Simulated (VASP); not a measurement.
# HgTe (I-4m2) in VASP: further runs

HgTe is run at these levels: PBEsol; tasks: elastic constants, vibrations by perturbation theory.

Everything below comes from runs of VASP 6.6.1. Logs are shortened: lines on timing, memory, paths and dates and some standing lists are left out, and cuts for length are marked.

## 1. The cell of the first run

It takes space group I-4m2 (No. 119, tetragonal). The conventional cell has a = 6.091 Å, b = 6.091 Å, c = 3.119 Å, α = 90.00°, β = 90.00°, γ = 90.00°. Within 4.1 Å of Hg (site symmetry -4m2) lie 2 Hg at 3.12 Å and 8 Te at 3.14 to 3.84 Å. Within 4.1 Å of Te (site symmetry -4m2) lie 2 Te at 3.12 Å and 8 Hg at 3.14 to 3.84 Å.

## 2. Elastic constants, PBEsol

Contents of INCAR:

```
PREC = Accurate ; ENCUT = 600
EDIFF = 1E-8 ; ISMEAR = -1
SIGMA = 0.05 ; LREAL = False
LASPH = True ; NELM = 80
ALGO = Normal ; ISIF = 3
LWAVE = False ; LCHARG = False
GGA = PS ; IBRION = 6
NFREE = 2 ; POTIM = 0.015
NSW = 1
```

Contents of KPOINTS:

```
Automatic mesh
0
Gamma
  8 8 8
```

Contents of POSCAR:

```
HgTe
1.0
   -3.0456030000      3.0456030000      1.5594100000
    3.0456030000     -3.0456030000      1.5594100000
    3.0456030000      3.0456030000     -1.5594100000
Hg Te
1 1
Direct
    0.7500000000      0.2500000000      0.5000000000
    0.0000000000      0.0000000000      0.0000000000
```

Potentials or basis: VASP PAW PBE potentials, release 64 (Hg, Te).

Command:

```bash
$ cat potpaw_PBE.64/Hg/POTCAR potpaw_PBE.64/Te/POTCAR > POTCAR
$ mpirun -np 1 vasp_std > vasp.out
```

OUTCAR:

```text
PREC = Accurate
   ENCUT = 600
   EDIFF = 1E-8
   ISMEAR = -1
   LREAL = False
   LASPH = True
   NELM = 80
   ISIF = 3
   GGA = PS
   IBRION = 6
   NFREE = 2
   POTIM = 0.015
   NSW = 1

 ion  position               nearest neighbor table
   1  0.750  0.250  0.500-   2 3.14   2 3.14   2 3.14   2 3.14
   2  0.000  0.000  0.000-   1 3.14   1 3.14   1 3.14   1 3.14

  LATTYP: Found a body centered tetragonal cell.
 ALAT       =     6.0912060000
 C/A-ratio  =     0.5120201156

  Lattice vectors:

 A1 = (  -3.0456030000,   3.0456030000,   1.5594100000)
 A2 = (   3.0456030000,  -3.0456030000,   1.5594100000)
 A3 = (   3.0456030000,   3.0456030000,  -1.5594100000)

Analysis of symmetry for initial positions (statically):
=====================================================================
 Subroutine PRICEL returns:
 Original cell was already a primitive cell.

 Routine SETGRP: Setting up the symmetry group for a
 body centered tetragonal supercell.

 Subroutine GETGRP returns: Found  8 space group operations
 (whereof  8 operations were pure point group operations)
 out of a pool of 16 trial point group operations.

The static configuration has the point symmetry D_2d.

Analysis of symmetry for dynamics (positions and initial velocities):
=====================================================================
 Subroutine PRICEL returns:
 Original cell was already a primitive cell.

 Routine SETGRP: Setting up the symmetry group for a
 body centered tetragonal supercell.

 Subroutine GETGRP returns: Found  8 space group operations
 (whereof  8 operations were pure point group operations)
 out of a pool of 16 trial point group operations.

The dynamic configuration has the point symmetry D_2d.

 Subroutine INISYM returns: Found  8 space group operations
 (whereof  8 operations are pure point group operations),
 and found     1 'primitive' translations

----------------------------------------------------------------------------------------

                                     Primitive cell

  volume of cell :      57.8585

  direct lattice vectors                    reciprocal lattice vectors
    -3.045603000  3.045603000  1.559410000     0.000000000  0.164171102  0.320634086
     3.045603000 -3.045603000  1.559410000     0.164171102  0.000000000  0.320634086
     3.045603000  3.045603000 -1.559410000     0.164171102  0.164171102  0.000000000

  length of vectors
     4.580737366  4.580737366  4.580737366     0.360219888  0.360219888  0.232172999

  position of ions in fractional coordinates (direct lattice)
     0.750000000  0.250000000  0.500000000
     0.000000000  0.000000000  0.000000000

  ion indices of the primitive-cell ions
   primitive index   ion index
                 1           1
                 2           2

----------------------------------------------------------------------------------------

 KPOINTS: Automatic mesh

Automatic generation of k-mesh.
 Grid dimensions read from file:
 generate k-points for:    8    8    8

 Generating k-lattice:

  Cartesian coordinates                     Fractional coordinates (reciprocal lattice)
     0.000000000  0.020521388  0.040079261     0.125000000  0.000000000  0.000000000
     0.020521388  0.000000000  0.040079261     0.000000000  0.125000000  0.000000000
     0.020521388  0.020521388  0.000000000     0.000000000  0.000000000  0.125000000

  Length of vectors
     0.045027486  0.045027486  0.029021625

  Shift w.r.t. Gamma in fractional coordinates (k-lattice)
     0.000000000  0.000000000  0.000000000

 Subroutine IBZKPT returns following result:
 ===========================================

 Found     59 irreducible k-points:

 Following reciprocal coordinates:
            Coordinates               Weight
  0.000000  0.000000  0.000000      1.000000
  0.125000  0.000000  0.000000      8.000000
  0.250000  0.000000  0.000000      8.000000
  0.375000  0.000000  0.000000      8.000000
  0.500000  0.000000  0.000000      4.000000
  0.125000  0.125000  0.000000      8.000000
[... 16 lines left out ...]
  0.250000  0.125000  0.125000     16.000000
  0.375000  0.125000  0.125000      8.000000
 [... further k-points ...]
[... 35 lines left out ...]
   IALGO  =     38    algorithm
   IMIX   =      4    mixing-type and parameters
     AMIX     =   0.40;   BMIX     =  1.00
     AMIX_MAG =   1.60;   BMIX_MAG =  1.00
  volume/ion in A,a.u.               =      28.93       195.22
  Fermi-wavevector in a.u.,A,eV,Ry     =   1.109286  2.096246 16.742166  1.230515
  Thomas-Fermi vector in A             =   2.245823
   LORBIT       =      0    0 simple, 1 ext, 2 COOP (PROOUT), +10 PAW based schemes
   GGA     = PS    functional components
   LHFCALC =     F    Hartree Fock is set to
   AEXX    =    0.0000 exact exchange contribution
   IVDW    =     0    specifies the selected vdW correction
   LEPSILON=     F    determine dielectric tensor
   LRPA    =     F    only Hartree local field effects (RPA)
 finite differences with symmetry
 non-spin polarized calculation
  energy-cutoff  :      600.00
  volume of cell :       57.86
 maximum number of plane-waves:      1946
 NGX is ok and might be reduce to    40
   NGX = 19   NGY = 19   NGZ = 19

--------------------------------------- Ionic step        1  -------------------------------------------

 number of electron      17.9999999 magnetization

 Free energy of the ion-electron system (eV)
  ---------------------------------------------------
  ext. energy  EPLUGINS =         0.00000000
  ---------------------------------------------------
  free energy    TOTEN  =        -4.12807788 eV

  energy without entropy =       -4.12318236  energy(sigma->0) =       -4.12563012

------------------------ aborting loop because EDIFF is reached ----------------------------------------

  FORCE on cell =-STRESS in cart. coord.  units (eV):
  Direction    XX          YY          ZZ          XY          YZ          ZX
  --------------------------------------------------------------------------------------
  -------------------------------------------------------------------------------------
  Total       -1.4118936     -1.4118936     -1.0529327      0.0000000      0.0000000      0.0000000
  in kB      -39.0972006    -39.0972006    -29.1570994      0.0000000      0.0000000      0.0000000
  external PRESSURE =     -35.7838335 kB  Pullay stress =       0.0000000 kB
[... 89 lines left out ...]
  FREE ENERGIE OF THE ION-ELECTRON SYSTEM (eV)
  ---------------------------------------------------
  free  energy   TOTEN  =        -4.1471154117 eV

  energy  without entropy=       -4.1428868448  energy(sigma->0) =       -4.14500113

 E-fermi :   4.4182     XC(G=0): -10.0623

 val. band max:        4.4123574068   @ k =  -0.2500   0.5000   0.1250
 cond. band min:       4.4333425690   @ k =   0.2500   0.0000   0.0000
 fundamental gap:      0.0209851622
 Fermi energy:         4.4181514803

 k-point     1 :       0.0000    0.0000    0.0000
  band No.  band energies     occupation
      1      -8.1821      2.00000
      2      -3.0867      2.00000
      3      -2.2981      2.00000
      4      -2.2146      2.00000
      5      -1.7355      2.00000
      6      -1.7355      2.00000
      7       0.8517      2.00000
      8       1.8769      2.00000
      9       1.8769      2.00000
     10       8.1603      0.00000
     11       8.9137      0.00000
     12      11.2180      0.00000
     13      11.2180      0.00000
[... 356 lines left out ...]
      2      -2.6532      2.00000
      3      -2.4068      2.00000
      4      -2.1626      2.00000
      5      -2.0137      2.00000
      6      -1.7545      2.00000
      7      -0.2893      2.00000
      8       2.0077      2.00000
      9       2.9236      2.00000
     10       5.6799      0.00000
     11       7.2097      0.00000
     12       9.2215      0.00000
     13      10.3353      0.00000

 [... further k-points ...]

[... ionic steps 4 to 18 ...]

--------------------------------------- Ionic step       19  -------------------------------------------

 number of electron      17.9999999 magnetization

------------------------ aborting loop because EDIFF is reached ----------------------------------------
[... 67 lines left out ...]
--------------------------------------- Ionic step       21  -------------------------------------------

 number of electron      17.9999999 magnetization

 Free energy of the ion-electron system (eV)
  ---------------------------------------------------
  ext. energy  EPLUGINS =         0.00000000
  ---------------------------------------------------
  free energy    TOTEN  =        -4.12806707 eV

  energy without entropy =       -4.12316151  energy(sigma->0) =       -4.12561429

 E-fermi :   4.2971     XC(G=0):  -9.9932

 val. band max:        4.2929484801   @ k =   0.3750  -0.1250   0.2500
 cond. band min:       4.3002929205   @ k =  -0.2500   0.5000   0.1250
 fundamental gap:      0.0073444403
 Fermi energy:         4.2970558746

 k-point     1 :       0.0000    0.0000    0.0000
  band No.  band energies     occupation
      1      -8.2209      2.00000
      2      -3.0969      2.00000
      3      -2.3964      2.00000
      4      -2.3175      2.00000
      5      -1.8803      2.00000
      6      -1.8785      2.00000
      7       0.7881      2.00000
      8       1.8163      2.00000
      9       1.8244      2.00000
     10       7.6995      0.00000
     11       8.8256      0.00000
     12      11.1385      0.00000
     13      11.1480      0.00000
[... 397 lines left out ...]
  FREE ENERGIE OF THE ION-ELECTRON SYSTEM (eV)
  ---------------------------------------------------
  free  energy   TOTEN  =        -4.1280670732 eV

  energy  without entropy=       -4.1231615109  energy(sigma->0) =       -4.12561429

 INTERNAL STRAIN TENSORS FROM STRAINED CELLS
 ============================================

 INTERNAL STRAIN TENSOR FOR ION    1 for displacements in x,y,z  (eV/Angst):
          X           Y           Z          XY          YZ          ZX
  --------------------------------------------------------------------------------
  x    -0.00000    -0.00000     0.00000     0.00000    -0.00000    -0.03689
  y    -0.00000    -0.00000     0.00000    -0.00000     0.03893    -0.00000
  z    -0.86433     0.86434     0.00000     0.00000     0.00008    -0.00005

 INTERNAL STRAIN TENSORS FROM DISPLACED ATOMS
 ============================================

 INTERNAL STRAIN TENSOR FOR ION    1 for displacements in x,y,z  (eV/Angst):
          X           Y           Z          XY          YZ          ZX
  --------------------------------------------------------------------------------
  x     0.00000     0.00000     0.00000     0.00000     0.00000    -0.04285
  y     0.00000     0.00000     0.00000     0.00000     0.04285     0.00000
  z    -0.91320     0.91320     0.00000     0.00000     0.00000     0.00000

 INTERNAL STRAIN TENSOR FOR ION    2 for displacements in x,y,z  (eV/Angst):
          X           Y           Z          XY          YZ          ZX
  --------------------------------------------------------------------------------
  x     0.00000     0.00000     0.00000     0.00000     0.00000     0.04491
  y     0.00000     0.00000     0.00000     0.00000    -0.04491     0.00000
  z     0.90886    -0.90886     0.00000     0.00000     0.00000     0.00000

 Eigenvectors and eigenvalues of the dynamical matrix
 ----------------------------------------------------

   1 f  =    2.055256 THz    12.913551 2PiTHz   68.555945 cm-1     8.499850 meV
             X         Y         Z           dx          dy          dz
      0.000000  3.045603  0.779705     0.623776   -0.000000    0.000000
      0.000000  0.000000  0.000000    -0.781603    0.000000    0.000000
[... 21 lines left out ...]
   6 f/i=    0.002238 THz     0.014060 2PiTHz    0.074641 cm-1     0.009254 meV
             X         Y         Z           dx          dy          dz
      0.000000  3.045603  0.779705    -0.000000    0.000000   -0.779831
      0.000000  0.000000  0.000000    -0.000000    0.000000   -0.625990

--------------------------------------------------------------------------------------------------------

 ELASTIC MODULI CONTR FROM IONIC RELAXATION (kBar)
 Direction    XX          YY          ZZ          XY          YZ          ZX
 --------------------------------------------------------------------------------
 XX        -141.6497    141.6497      0.0000      0.0000      0.0000      0.0000
 YY         141.6497   -141.6497      0.0000      0.0000     -0.0000     -0.0000
 ZZ           0.0000      0.0000      0.0000      0.0000      0.0000      0.0000
 XY           0.0000      0.0000      0.0000      0.0000      0.0000      0.0000
 YZ           0.0000     -0.0000      0.0000      0.0000     -0.0396     -0.0000
 ZX           0.0000     -0.0000      0.0000      0.0000     -0.0000     -0.0396
 --------------------------------------------------------------------------------

 TOTAL ELASTIC MODULI (kBar)
 Direction    XX          YY          ZZ          XY          YZ          ZX
 --------------------------------------------------------------------------------
 XX         378.1622    572.4343    113.3025      0.0000      0.0000      0.0000
 YY         572.4343    378.1622    113.3025      0.0000     -0.0000     -0.0000
 ZZ         113.3025    113.3025   1212.4795      0.0000      0.0000      0.0000
 XY           0.0000      0.0000      0.0000    178.4571      0.0000      0.0000
 YZ           0.0000     -0.0000      0.0000      0.0000     57.7295     -0.0000
 ZX           0.0000     -0.0000      0.0000      0.0000     -0.0000     57.7295
 --------------------------------------------------------------------------------
```

Run time: 48 min. Hardware: 1 thread of Intel Xeon Platinum 8375C at 2.90GHz (Ice Lake), shared host; peak memory 0.47 GiB.

Results:

```
Voigt bulk modulus                                      : 36 GPa
Highest phonon frequency at Γ, LO-TO splitting left out : 69 cm⁻¹
```

Phonon frequencies in cm⁻¹ (negative: imaginary):
| q point | frequencies |
| --- | --- |
| (0.000, 0.000, 0.000) | 0 0 0 24 69 69 |

Elastic tensor in Voigt notation (GPa, in the Cartesian axes of the cell as first typed):
```
 34  53   8   0   0   0
 53  34   8   0   0   0
  8   8 118   0   0   0
  0   0   0   6   0   0
  0   0   0   0   6   0
  0   0   0   0   0  18
```

Clamped-ion elastic tensor (GPa):
```
 48  39   8   0   0   0
 39  48   8   0   0   0
  8   8 118   0   0   0
  0   0   0   6   0   0
  0   0   0   0   6   0
  0   0   0   0   0  18
```

On the elastic constants: the pressures along x, y and z are −3.9, −3.9 and −2.9 GPa, from the first "in kB" line of OUTCAR. With IBRION = 6, VASP's tables follow a convention in which the nine constants of the upper-left block (C11, C12, …, C33) lack the cell's pressure, while stability, moduli and sound speeds follow from the slopes of stress against strain, which include it. So each of those nine had the mean of the pressures along its two axes added, and the others, such as C44, are unchanged. For a stress that isn't hydrostatic this is approximate, and the constants may still be off by about 0.99 GPa. That makes C11 34 GPa in place of 38, and the Voigt bulk modulus 36 GPa in place of 40. The table in the OUTCAR excerpt is as VASP printed it.

Caveat: the cell is under stress, which shifts elastic constants; the elastic tensor has a negative eigenvalue, so either the cell is unstable as it stands or the mesh is too thin; the PAW data sets were made with another functional, which shifts forces and pressure a little; spin-orbit coupling is left out, which moves the levels of the heavy elements.

[end of part 1 of 2]
